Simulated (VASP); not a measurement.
Ta2Si3:

```
Ta Si
1.0
     3.40308    0.00000    0.00000
     0.01429    4.95663    0.00000
     1.61200    0.05471    9.52574
Ta Si
4 6
Direct
  0.92667 0.25339 0.61947
  0.22965 0.75175 0.04138
  0.07333 0.74661 0.38053
  0.77035 0.24825 0.95862
  0.48062 0.76220 0.58348
  0.65290 0.00298 0.20050
  0.51938 0.23780 0.41652
  0.34534 0.50763 0.79902
  0.65466 0.49237 0.20098
  0.34710 0.99702 0.79950
```

| Item | Value |
| --- | --- |
| Program | VASP 6.6.1 |
| Task | relaxation of cell and atoms |
| Functional | PBE |
| Potentials or basis | VASP PAW PBE potentials, release 64 (Ta_pv, Si) |
| Cutoff | 500 eV |
| k mesh | 6 × 4 × 2 |
| Occupations | gaussian, width 0.1 eV |
| Spin | no spin polarisation |

At the start: pressure -0.1 GPa; volume 16.07 Å³/atom.

Question: Where does the relaxation end?

Answer: Over 10 steps the energy falls by 2.4 meV/atom; space group P-1 (No. 2, to 0.1 Å) before, P2_1/m (No. 11, to 0.1 Å).

The path:
| step | energy change (eV) | largest force (eV/Å) | pressure (GPa) | volume (Å³) |
| --- | --- | --- | --- | --- |
| 1 | 0.0000 | 0.2828 | -0.08 | 160.68 |
| 2 | -0.0135 | 0.1742 | 0.12 | 160.50 |
| 3 | -0.0142 | 0.1553 | 0.19 | 160.44 |
| 4 | -0.0199 | 0.0960 | -0.23 | 160.84 |
| 5 | -0.0202 | 0.0804 | -0.35 | 160.96 |
| 6 | -0.0217 | 0.0802 | 0.49 | 160.24 |
| 7 | -0.0220 | 0.0698 | 0.27 | 160.43 |
| 8 | -0.0236 | 0.0504 | 0.00 | 160.68 |
| 9 | -0.0237 | 0.0537 | -0.06 | 160.73 |
| 10 | -0.0244 | 0.0344 | -0.02 | 160.67 |

Final structure:
```xyz
10
Lattice="3.4122 -0.0028 -0.0030 0.0102 4.9417 -0.0158 1.6080 0.0227 9.5271" Properties=species:S:1:pos:R:3 pbc="T T T"
Ta    4.1630    1.2413    5.9036
Ta    0.8601    3.6992    0.3835
Ta    0.8674    3.7203    3.6048
Ta    4.1703    1.2624    9.1249
Si    2.5955    3.7275    5.5322
Si    2.5544    0.0178    1.9075
Si    2.4349    1.2340    3.9762
Si    2.4693    2.5114    7.5972
Si    2.5611    2.4502    1.9112
Si    2.4760    4.9438    7.6009
```

Run time: the PBE cell relaxation behind this (10 atoms in its input) took 33 min on one MPI rank of virtual AMD Turin. The command was `mpirun -np 1 vasp_std > vasp.out`. The host was shared with other jobs.
